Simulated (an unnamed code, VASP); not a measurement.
One calculation of BaY, two programs

```
Ba Y
1.0
     3.66117    0.00000    0.00000
     0.00000    3.66117    0.00000
     0.00000    0.00000    4.97919
Ba Y
1 1
Direct
  0.00000 0.00000 0.00000
  0.50000 0.50000 0.50000
```

Alike in both runs: task relaxation of cell and atoms; functional PBE; k mesh 11 × 11 × 8; occupations fermi-dirac, width 0.03 eV; no spin polarisation.

```csv
,VASP,unnamed code
version,VASP 6.6.1,unnamed code
potentials or method,"VASP PAW PBE potentials, release 64 (Ba_sv, Y_sv)","PAW with the unnamed code's default frozen-core files, scalar-relativistic"
plane-wave cutoff (eV),600,420
valence electrons in the cell,21,21
```

```tsv
	VASP	unnamed code	unnamed code less VASP
relaxed volume (Å³/atom)	43.21	42.90	-0.308
relaxed length of the cell vector where the two differ most in proportion (Å)	3.865	3.853	-0.0119
```

Neither program's run includes spin-orbit coupling. Noted on VASP's run: the volume moved by over 15 %.

How long it took:

|  | VASP | unnamed code |
| --- | --- | --- |
| wall time | not given | 159 s |
| run on | 1 core | 1 thread |
| processor | Intel Xeon 6975P-C (Granite Rapids) | Intel Xeon at 2.5 GHz (Skylake/Cascade Lake) |
| launch command | `mpirun -np 1 vasp_std > vasp.out` | `dft run input.yaml --threads 1 --pin off --max-ram 2048MiB --backend cpu --events-out ev --progress --plain --runs-dir out` |

Each time is that of a single run on a shared host, so it is rough. The unnamed code's time covers its whole relaxation, of 11 steps. The unnamed code was a development build. These times show the scale of the cost.
